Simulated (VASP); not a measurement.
# Ge3Pd (Pm-3m) in VASP: vibrations by perturbation theory with PBEsol

Aim: the vibrations by perturbation theory of Ge3Pd with PBEsol.

Program: VASP 6.6.1. These are calculated values, not measurements. Logs are shortened: lines on timing, memory, paths and dates and some standing lists are left out, and cuts for length are marked.

## (1) The cell of the first run

Symmetry: Pm-3m, No. 221, cubic system. The conventional cell has a = 4.142 Å, b = 4.142 Å, c = 4.142 Å, α = 90.00°, β = 90.00°, γ = 90.00°. Within 3.9 Å of Pd (site symmetry m-3m) lie 12 Ge at 2.93 Å. Ge (site symmetry 4/mmm) has 4 Pd at 2.93 Å and 8 Ge at 2.93 Å within 3.9 Å.

## (2) Vibrations by perturbation theory, PBEsol

INCAR

```
SYSTEM = Ge3Pd
ALGO = Normal
EDIFF = 1E-8
ENCUT = 500
GGA = PS
GGA_COMPAT = .False.
IBRION = 8
ISIF = 2
ISMEAR = -1
LASPH = .True.
LCHARG = .False.
LREAL = .False.
LWAVE = .False.
NBANDS = 34
NELM = 120
NSW = 1
PREC = Accurate
SIGMA = 0.05
```

KPOINTS

```
k-points
0
Gamma
  6 6 6
  0 0 0
```

POSCAR

```
Ge3Pd
1.0
    4.1420230000      0.0000000000      0.0000000000
    0.0000000000      4.1420230000      0.0000000000
    0.0000000000      0.0000000000      4.1420230000
Pd Ge
1 3
Direct
    0.0000000000      0.0000000000      0.0000000000
    0.5000000000      0.5000000000      0.0000000000
    0.5000000000      0.0000000000      0.5000000000
    0.0000000000      0.5000000000      0.5000000000
```

Potentials or basis: VASP PAW PBE potentials, release 64 (Pd, Ge_d).

Command:

```bash
$ cat potpaw_PBE.64/Pd/POTCAR potpaw_PBE.64/Ge_d/POTCAR > POTCAR
$ mpirun -np 1 vasp_std > vasp.out
```

OUTCAR:

```text
SYSTEM = Ge3Pd
   EDIFF = 1E-8
   ENCUT = 500
   GGA = PS
   IBRION = 8
   ISIF = 2
   ISMEAR = -1
   LASPH = .True.
   LREAL = .False.
   NELM = 120
   NSW = 1
   PREC = Accurate

 ion  position               nearest neighbor table
   1  0.000  0.000  0.000-   2 2.93   3 2.93   4 2.93   3 2.93   4 2.93   2 2.93   4 2.93   4 2.93
                             2 2.93   3 2.93   3 2.93   2 2.93
   2  0.500  0.500  0.000-   1 2.93   1 2.93   1 2.93   1 2.93
   3  0.500  0.000  0.500-   1 2.93   1 2.93   1 2.93   1 2.93
   4  0.000  0.500  0.500-   1 2.93   1 2.93   1 2.93   1 2.93

  LATTYP: Found a simple cubic cell.
 ALAT       =     4.1420230000

  Lattice vectors:

 A1 = (   4.1420230000,   0.0000000000,   0.0000000000)
 A2 = (   0.0000000000,   4.1420230000,   0.0000000000)
 A3 = (   0.0000000000,   0.0000000000,   4.1420230000)

Analysis of symmetry for initial positions (statically):
=====================================================================
 Subroutine PRICEL returns:
 Original cell was already a primitive cell.

 Routine SETGRP: Setting up the symmetry group for a
 simple cubic supercell.

 Subroutine GETGRP returns: Found 48 space group operations
 (whereof 48 operations were pure point group operations)
 out of a pool of 48 trial point group operations.

The static configuration has the point symmetry O_h .

Analysis of symmetry for dynamics (positions and initial velocities):
=====================================================================
 Subroutine PRICEL returns:
 Original cell was already a primitive cell.

 Routine SETGRP: Setting up the symmetry group for a
 simple cubic supercell.

 Subroutine GETGRP returns: Found 48 space group operations
 (whereof 48 operations were pure point group operations)
 out of a pool of 48 trial point group operations.

The dynamic configuration has the point symmetry O_h .

 Subroutine INISYM returns: Found 48 space group operations
 (whereof 48 operations are pure point group operations),
 and found     1 'primitive' translations

----------------------------------------------------------------------------------------

                                     Primitive cell

  volume of cell :      71.0620

  direct lattice vectors                    reciprocal lattice vectors
     4.142023000  0.000000000  0.000000000     0.241427921  0.000000000  0.000000000
     0.000000000  4.142023000  0.000000000     0.000000000  0.241427921  0.000000000
     0.000000000  0.000000000  4.142023000     0.000000000  0.000000000  0.241427921

  length of vectors
     4.142023000  4.142023000  4.142023000     0.241427921  0.241427921  0.241427921

  position of ions in fractional coordinates (direct lattice)
     0.000000000  0.000000000  0.000000000
     0.500000000  0.500000000  0.000000000
     0.500000000  0.000000000  0.500000000
     0.000000000  0.500000000  0.500000000

  ion indices of the primitive-cell ions
   primitive index   ion index
                 1           1
                 2           2
                 3           3
                 4           4

----------------------------------------------------------------------------------------

 KPOINTS: k-points

[... 113 lines left out ...]
 val. band max:        7.3701451108   @ k =   0.5000   0.0000   0.0000
 cond. band min:       7.3881521694   @ k =   0.5000   0.1667   0.0000
 fundamental gap:      0.0180070585
 Fermi energy:         7.3843566880

 k-point     1 :       0.0000    0.0000    0.0000
  band No.  band energies     occupation
      1     -17.2734      2.00000
      2     -17.2734      2.00000
      3     -17.2734      2.00000
      4     -17.2642      2.00000
      5     -17.2052      2.00000
      6     -17.2052      2.00000
[... 729 lines left out ...]
     33      14.9487      0.00000
     34      20.5002      0.00000

------------------------ aborting loop because EDIFF is reached ----------------------------------------

  FORCE on cell =-STRESS in cart. coord.  units (eV):
  Direction    XX          YY          ZZ          XY          YZ          ZX
  --------------------------------------------------------------------------------------
  -------------------------------------------------------------------------------------
  Total       -1.8708437     -1.8708437     -1.8708437      0.0000000      0.0000000      0.0000000
  in kB      -42.1803876    -42.1803876    -42.1803876      0.0000000      0.0000000      0.0000000
  external PRESSURE =     -42.1803876 kB  Pullay stress =       0.0000000 kB

 VOLUME and BASIS-vectors are now :
 -----------------------------------------------------------------------------
  energy-cutoff  :      500.00
  volume of cell :       71.06
      direct lattice vectors                 reciprocal lattice vectors
     4.142023000  0.000000000  0.000000000     0.241427921  0.000000000  0.000000000
     0.000000000  4.142023000  0.000000000     0.000000000  0.241427921  0.000000000
     0.000000000  0.000000000  4.142023000     0.000000000  0.000000000  0.241427921

 POSITION                                       TOTAL-FORCE (eV/Angst)
 -----------------------------------------------------------------------------------
      0.00000      0.00000      0.00000         0.000000      0.000000      0.000000
      2.07101      2.07101      0.00000         0.000000      0.000000      0.000000
      2.07101      0.00000      2.07101         0.000000      0.000000      0.000000
      0.00000      2.07101      2.07101         0.000000      0.000000      0.000000
 -----------------------------------------------------------------------------------
    total drift:                                0.000000      0.000000     -0.000000

  FREE ENERGIE OF THE ION-ELECTRON SYSTEM (eV)
  ---------------------------------------------------
  free  energy   TOTEN  =       -20.5571093513 eV

  energy  without entropy=      -20.5320130021  energy(sigma->0) =      -20.54456118

[... ionic steps 2 to 3 ...]

--------------------------------------- Ionic step        4  -------------------------------------------

------------------------ aborting loop because EDIFF is reached ----------------------------------------
[... 7 lines left out ...]
[... ionic steps 8 to 8 ...]

--------------------------------------- Ionic step        9  -------------------------------------------

 Free energy of the ion-electron system (eV)
  ---------------------------------------------------
  ---------------------------------------------------
  free energy    TOTEN  =        -0.19757092 eV

  energy without entropy =       -0.19757093

------------------------ aborting loop because EDIFF is reached ----------------------------------------

 INTERNAL STRAIN TENSOR  FOR ION    2  DIRECTION 3   (eV/Angst):
 -----------------------------------------------------------------------------
    -0.01161  0.00000 -0.00000
     0.00000 -0.01161  0.00000
     0.00000  0.00000  0.04730

 INTERNAL STRAIN TENSOR FOR ION    4 for displacements in x,y,z  (eV/Angst):
          X           Y           Z          XY          YZ          ZX
  --------------------------------------------------------------------------------
  x     0.00000     0.00000     0.00000     0.00000     0.00000     0.00000
  y     0.00000     0.00000     0.00000     0.00000     0.00000     0.00000
  z     0.00000     0.00000     0.00000     0.00000     0.00000     0.00000

 SECOND DERIVATIVES (NOT SYMMETRIZED)
 ------------------------------------
               1X          1Y          1Z          2X          2Y          2Z          3X          3Y          3Z          4X          4Y          4Z
  1X     0.963964    0.000000    0.000000   -0.009238    0.000000   -0.000000   -0.009238   -0.000000    0.000000   -0.945488    0.000000    0.000000
  1Y     0.000000    0.963964    0.000000    0.000000   -0.009238   -0.000000    0.000000   -0.945488    0.000000   -0.000000   -0.009238    0.000000
  1Z    -0.000000    0.000000    0.963964    0.000000    0.000000   -0.945488   -0.000000    0.000000   -0.009238    0.000000   -0.000000   -0.009238
  2X     0.049881    0.000000    0.000000   -1.005587    0.000000    0.000000   -0.345909    0.000000    0.000000    1.301615    0.000000    0.000000
  2Y     0.000000    0.049881    0.000000    0.000000   -1.005587    0.000000    0.000000    1.301615    0.000000    0.000000   -0.345909    0.000000
  2Z     0.000000    0.000000   -0.889682    0.000000    0.000000   -1.717355   -0.000000    0.000000    1.303518   -0.000000    0.000000    1.303518
  3X     0.049881    0.000000    0.000000   -0.345909    0.000000    0.000000   -1.005587    0.000000    0.000000    1.301615    0.000000    0.000000
  3Y     0.000000   -0.889682    0.000000    0.000000    1.303518    0.000000    0.000000   -1.717355    0.000000   -0.000000    1.303518   -0.000000
  3Z     0.000000    0.000000    0.049881    0.000000    0.000000    1.301615    0.000000    0.000000   -1.005587    0.000000    0.000000   -0.345909
  4X    -0.889682    0.000000   -0.000000    1.303518    0.000000    0.000000    1.303518   -0.000000    0.000000   -1.717355    0.000000    0.000000
  4Y     0.000000    0.049881    0.000000    0.000000   -0.345909    0.000000    0.000000    1.301615    0.000000    0.000000   -1.005587    0.000000
  4Z     0.000000    0.000000    0.049881    0.000000    0.000000    1.301615    0.000000    0.000000   -0.345909    0.000000    0.000000   -1.005587

 Eigenvectors and eigenvalues of the dynamical matrix
 ----------------------------------------------------

   1 f  =    3.416470 THz    21.466312 2PiTHz  113.961163 cm-1    14.129377 meV
             X         Y         Z           dx          dy          dz
      0.000000  0.000000  0.000000     0.008900    0.140516   -0.000000
      2.071012  2.071012  0.000000    -0.029095   -0.459346   -0.000000
      2.071012  0.000000  2.071012    -0.029095    0.744487    0.000000
      0.000000  2.071012  2.071012     0.047155   -0.459346    0.000000
[... 71 lines left out ...]
  12 f/i=    1.887280 THz    11.858130 2PiTHz   62.952882 cm-1     7.805159 meV
             X         Y         Z           dx          dy          dz
      0.000000  0.000000  0.000000     0.046147    0.013535    0.827419
      2.071012  2.071012  0.000000    -0.013175   -0.003864   -0.447668
      2.071012  0.000000  2.071012    -0.013175   -0.007323   -0.236224
      0.000000  2.071012  2.071012    -0.024968   -0.003864   -0.236224

--------------------------------------------------------------------------------------------------------

 ELASTIC MODULI CONTR FROM IONIC RELAXATION (kBar)
 Direction    XX          YY          ZZ          XY          YZ          ZX
 --------------------------------------------------------------------------------
 XX           0.0000      0.0000      0.0000      0.0000      0.0000      0.0000
 YY           0.0000      0.0000      0.0000      0.0000      0.0000      0.0000
 ZZ           0.0000      0.0000      0.0000      0.0000      0.0000      0.0000
 XY           0.0000      0.0000      0.0000      0.0000      0.0000      0.0000
 YZ           0.0000      0.0000      0.0000      0.0000      0.0000      0.0000
 ZX           0.0000      0.0000      0.0000      0.0000      0.0000      0.0000
 --------------------------------------------------------------------------------
```

Wall time 11 min (1 thread of Oxide Virtual Turin-like, shared host); peak memory 0.37 GiB.

Results:

```yaml
Highest_phonon_frequency_at_Γ: 114 cm⁻¹
Most_unstable_mode: 63i cm⁻¹
```

Phonon frequencies in cm⁻¹ (negative: imaginary):
```csv
q point,frequencies
"(0.000, 0.000, 0.000)",-63 -63 -63 2 2 2 50 50 50 114 114 114
```

Caveat: the cell stands under pressure or tension, which shifts response properties; some modes are imaginary; the PAW data sets were made with another functional, which shifts forces and pressure a little.
